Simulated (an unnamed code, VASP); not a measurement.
## CaMg: VASP beside the unnamed code

File INCAR:

```
SYSTEM = CaMg
PREC = Accurate
ENCUT = 520
EDIFF = 1E-6
ISMEAR = 0
SIGMA = 0.15
LREAL = .False.
LASPH = .True.
NELM = 80
ALGO = Normal
ISIF = 2
LWAVE = .False.
LCHARG = .False.
NBANDS = 13
```

The input KPOINTS:

```
Automatic mesh
0
Gamma
  14 14 14
  0 0 0
```

Contents of POSCAR:

```
CaMg
1.0
    3.6404391049      0.0000000000      0.0000000000
    0.0000000000      3.6404391049      0.0000000000
    0.0000000000      0.0000000000      3.6404391049
Ca Mg
1 1
Direct
    0.0000000000      0.0000000000      0.0000000000
    0.5000000000      0.5000000000      0.5000000000
```

Input for the unnamed code:

```yaml
crystal:
  lattice:
    - [3.6404391049, 0.0, 0.0]
    - [0.0, 3.6404391049, 0.0]
    - [0.0, 0.0, 3.6404391049]
  atoms:
    - { symbol: Ca, position: [0.0, 0.0, 0.0] }
    - { symbol: Mg, position: [0.5, 0.5, 0.5] }
basis:
  ecutwfc: 520.0
kpoints:
  mp_grid: { grid: [14, 14, 14] }
hamiltonian:
  xc: lda
scf:
  occupations: { method: gaussian, width: 0.15 }
output:
  forces: true
  stress: true
  eigenvalues: true
```

Alike in both runs: task single point; functional LDA; k mesh 14 × 14 × 14; occupations gaussian, width 0.15 eV; no spin polarisation.

|  | VASP | unnamed code |
| --- | --- | --- |
| version | VASP 6.6.1 | unnamed code |
| potentials or method | VASP PAW LDA potentials, release 64 (Ca_sv, Mg) | scalar-relativistic, plane waves, PAW |
| plane-wave cutoff (eV) | 520 | 520 |
| valence electrons in the cell | 12 | 20 |

|  | VASP | unnamed code | unnamed code less VASP |
| --- | --- | --- | --- |
| gap on the k mesh at the Fermi level (eV) | none | none | - |
| pressure (GPa) | 6.8 | 6.9 | +0.09 |

LDA's correlation is that of Perdew and Zunger in VASP and of Perdew and Wang (1992) in the unnamed code. A gap of «none» marks a metal or a gap that the smearing closes. VASP's potentials hold 12 valence electrons a cell and the unnamed code's 20, so a difference there can come from the potentials and not from the codes.

How long it took:

- unnamed code: 3.1 s of wall time on 1 thread of an Intel Xeon Platinum 8488C (Sapphire Rapids), started by `dft run input.yaml --threads 1 --pin off --max-ram 2048MiB --backend cpu --events-out ev --progress --plain --runs-dir out`.

Each run was timed once on a host shared with other jobs, which can slow it. A run may also have computed things that aren't shown. The unnamed code was a development build. These times show the scale of the cost.
